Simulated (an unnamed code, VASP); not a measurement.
# Eu in VASP and in the unnamed code

Contents of INCAR:

```
PREC = Accurate
ENCUT = 600
EDIFF = 1E-7
ISMEAR = 0
SIGMA = 0.05
LREAL = False
LASPH = True
NELM = 200
ALGO = Normal
ISIF = 3
LWAVE = False
LCHARG = False
ISPIN = 2
MAGMOM = 7 7
LORBIT = 11
LMAXMIX = 6
GGA = PE
IBRION = 2
NSW = 80
EDIFFG = -0.01
GGA_COMPAT = False
NELMIN = 4
KPAR = 4
```

File KPOINTS:

```
regular mesh
0
Gamma
  12 12 6
```

The input POSCAR:

```
Eu
1.0
    4.1067582141      0.0000000000      0.0000000000
   -2.0533791070      3.5565569406      0.0000000000
    0.0000000000      0.0000000000      6.7077050830
Eu
2
Direct
    0.3333333333      0.6666666667      0.7500000000
    0.6666666667      0.3333333333      0.2500000000
```

Input for the unnamed code:

```yaml
crystal:
  lattice:
    - [4.1067582141, 0.0, 0.0]
    - [-2.053379107, 3.5565569406, 0.0]
    - [0.0, 0.0, 6.707705083]
  atoms:
    - { symbol: Eu, position: [0.3333333333, 0.6666666667, 0.75], spin: 7.0 }
    - { symbol: Eu, position: [0.6666666667, 0.3333333333, 0.25], spin: 7.0 }
basis:
  ecutwfc: 600
  ecutrho_ratio: 5
kpoints:
  mp_grid: { grid: [12, 12, 6] }
hamiltonian:
  xc: pbe
scf:
  occupations: { method: gaussian, width: 0.05 }
output:
  forces: true
  stress: true
  eigenvalues: true
  populations: true
magnetization:
  spin_polarized: true
relax:
  f_tol: 0.01
  max_steps: 60
  cell: { stress_tol: 0.04 }
```

Alike in both runs: task relaxation of cell and atoms; functional PBE; k mesh 12 × 12 × 6; occupations gaussian, width 0.05 eV; collinear spin.

|  | VASP | unnamed code |
| --- | --- | --- |
| version | VASP 6.6.1 | unnamed code |
| potentials or method | VASP PAW PBE potentials, release 64 (Eu), cutoff 600 eV | scalar-relativistic, plane waves, PAW |
| valence electrons in the cell | 34 | 34 |

```tsv
	VASP	unnamed code	unnamed code less VASP
gap on the k mesh at the Fermi level, each at its own relaxed structure (eV)	none	none	-
net moment per atom (μB)	7.57	7.58	+0.014
size of the moment on the site where the two differ most (μB)	6.74	7.20	+0.462
relaxed volume (Å³/atom)	41.51	42.08	+0.572
relaxed length of the cell vector where the two differ most in proportion (Å)	3.909	3.928	+0.0191
```

Site moments also hang on the region over which each program counts them. A gap of «none» marks a metal or a gap that the smearing closes.

Spin-orbit coupling is off throughout. Noted on VASP's run: the volume moved by over 15 %.
